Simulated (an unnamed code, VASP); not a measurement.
# TlRh2 in VASP and in the unnamed code

```
CELL_PARAMETERS angstrom
0.00000 3.76119 3.76119
3.76119 0.00000 3.76119
3.76119 3.76119 0.00000
ATOMIC_POSITIONS crystal
Tl 0.12500 0.12500 0.12500
Tl 0.87500 0.87500 0.87500
Rh 0.50000 0.50000 0.50000
Rh 0.50000 0.50000 0.00000
Rh 0.50000 0.00000 0.50000
Rh 0.00000 0.50000 0.50000
```

Alike in both runs: functional PBE; k mesh 7 × 7 × 7; occupations fermi-dirac, width 0.05 eV; no spin polarisation.

The unnamed code relaxed the structure, and its values are those at the end. VASP's run is a single point on that final structure, the one shown.

|  | VASP | unnamed code |
| --- | --- | --- |
| version | VASP 6.6.1 | unnamed code |
| potentials or method | VASP PAW PBE potentials, release 64 (Tl_d, Rh_pv) | PAW with the unnamed code's default frozen-core files, scalar-relativistic |
| plane-wave cutoff (eV) | 520 | 420 |
| valence electrons in the cell | 86 | 94 |

```csv
,VASP,unnamed code,unnamed code less VASP
pressure (GPa),0.0,0.0,-0.03
```

With one functional, cell and mesh, what is left measures potentials, basis and numerics. VASP's potentials hold 86 valence electrons a cell and the unnamed code's 94, so a difference there can come from the potentials and not from the codes.

Spin-orbit coupling is off throughout.

Run times:

- unnamed code: 19 s of wall time on 2 threads of an Intel Xeon Platinum 8488C (Sapphire Rapids), started by `dft run input.yaml --threads 2 --pin off --max-ram 5120MiB --backend cpu --events-out ev --progress --plain --runs-dir out`.

Each time is that of a single run on a host shared with other jobs, which can slow it. The unnamed code's time covers its whole relaxation, of 5 steps. The unnamed code was a development build. These times show the scale of the cost.
